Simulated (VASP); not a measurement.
Co:

```
Co
1.0
     2.42715    0.00000    0.00000
    -1.21357    2.10197    0.00000
     0.00000    0.00000    3.91265
Co
2
Direct
  0.33333 0.66667 0.25000
  0.66667 0.33333 0.75000
```

Base run:

* Program: VASP 6.6.1
* Functional: r2SCAN
* Potentials or basis: VASP PAW PBE potentials, release 64 (Co)
* Cutoff: 520 eV
* k mesh: 15 × 15 × 8
* Occupations: gaussian, width 0.6 eV
* Spin: no spin polarisation

Its results: band gap on the k mesh zero (bands 9 and 10 overlap by 1.69 eV); pressure 3.3 GPa.

Q: After a change of settings the same cell gave: band gap on the k mesh zero (bands 9 and 10 overlap by 1.69 eV); pressure -0.8 GPa. Which change was it?
A. occupations from gaussian, width 0.6 eV to gaussian, width 0.01 eV
B. occupations from gaussian, width 0.6 eV to fermi-dirac, width 0.1 eV; further incar settings from ALGO = Normal; EDIFF = 1e-06; NBANDS = 16 to ALGO = Normal; EDIFF = 1e-07; NBANDS = 16
C. occupations from gaussian, width 0.6 eV to fermi-dirac, width 0.1 eV

A: A.

Caveats: the PAW data sets were made with another functional, which shifts forces and pressure a little; the run has no spin polarisation; the cell stands under pressure (at least some runs); so wide a smearing shifts energies and pressures (at least some runs).

Time and hardware: 9 timed runs behind this (r2SCAN single point; inputs of 2 atoms) took 2.3 to 2.6 min of wall time each (median 2.4 min), on one MPI rank of Intel Xeon Platinum 8259CL (Skylake/Cascade Lake). Launch command: `mpirun -np 1 vasp_std > vasp.out`. The hosts were shared with other jobs, which can slow a run.
